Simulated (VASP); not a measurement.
The system is NaAl2O3.

```xyz
6
Lattice="3.6394 0.0000 0.0000 -1.8197 3.1519 0.0000 0.0000 0.0000 7.4401" Properties=species:S:1:pos:R:3 pbc="T T T"
Na    0.0000    0.0000    3.7201
Al    0.0000    0.0000    6.6353
Al    0.0000    0.0000    0.8048
O     1.4328    0.0000    3.7201
O    -0.7164    1.2408    3.7201
O     1.1033    1.9110    3.7201
```

The cell was generated, and may not be a known phase.

```yaml
Program: VASP 6.6.1
Task: relaxation of cell and atoms
Functional: PBE
Potentials_or_basis: VASP PAW PBE potentials, release 64 (Na_pv, Al, O)
Cutoff: 600 eV
k_mesh: 5 × 5 × 2
Occupations: gaussian, width 0.2 eV
Spin: no spin polarisation
```

At the start: pressure 83.9 GPa; volume 14.22 Å³/atom.

How do energy, volume and symmetry change on relaxing?

Over 17 steps the energy falls by 3514.9 meV/atom and the volume is 20.89 Å³/atom (+46.9 %); space group P-62m (No. 189, to 0.1 Å) before, P6/mmm (No. 191, to 0.1 Å).

The path:
| step | energy change (eV) | largest force (eV/Å) | pressure (GPa) | volume (Å³) |
| --- | --- | --- | --- | --- |
| 1 | 0.0000 | 26.1862 | 83.91 | 85.35 |
| 2 | -12.5598 | 7.7460 | 1.34 | 214.38 |
| 3 | -14.8073 | 6.3566 | 0.97 | 195.79 |
| 4 | -16.1172 | 5.5362 | 0.71 | 183.17 |
| 5 | -20.3676 | 2.2706 | 3.05 | 125.81 |
| 6 | -20.1573 | 0.5031 | 13.19 | 104.27 |
| 7 | -20.5865 | 1.4321 | 5.24 | 118.01 |
| 8 | -20.6153 | 1.0506 | 6.29 | 115.22 |
| 9 | -20.6127 | 1.1413 | 6.02 | 115.88 |
| 10 | -21.0190 | 0.3856 | -0.15 | 127.32 |
| 11 | -21.0239 | 0.3549 | -0.78 | 128.95 |
| 12 | -21.0495 | 0.3283 | -0.46 | 127.55 |
| 13 | -21.0742 | 0.2196 | 0.48 | 124.10 |
| 14 | -21.0744 | 0.2331 | 0.38 | 124.42 |
| 15 | -21.0832 | 0.1372 | 0.11 | 125.01 |
| 16 | -21.0863 | 0.0806 | -0.14 | 125.61 |
| 17 | -21.0895 | 0.0271 | 0.07 | 125.33 |

Final structure:
```
Na Al O
1.0
     4.22128    0.00000    0.00000
    -2.11064    3.65574    0.00000
     0.00000    0.00000    8.12170
Na Al O
1 2 3
Cartesian
  0.0000 0.0000 4.0608
  0.0000 0.0000 6.7374
  0.0000 0.0000 1.3843
  2.1075 0.0000 4.0608
  3.1676 1.8251 4.0608
  1.0569 1.8306 4.0608
```

Caveat: the k points lie up to 0.39 Å⁻¹ apart in the final cell, too coarse for converged energies and pressures of a metal; the volume moved by over 15 % at a fixed basis, so the end points are rough; an odd number of electrons without spin polarisation forces a metal; a magnetic or distorted state may lie lower.

Timing: the PBE cell relaxation behind this (6 atoms in its input) took 9.7 min (wall time) on one MPI rank of Intel Xeon 8481C. Launch command: `mpirun -np 1 vasp_std > vasp.out`. The host was shared with other jobs.
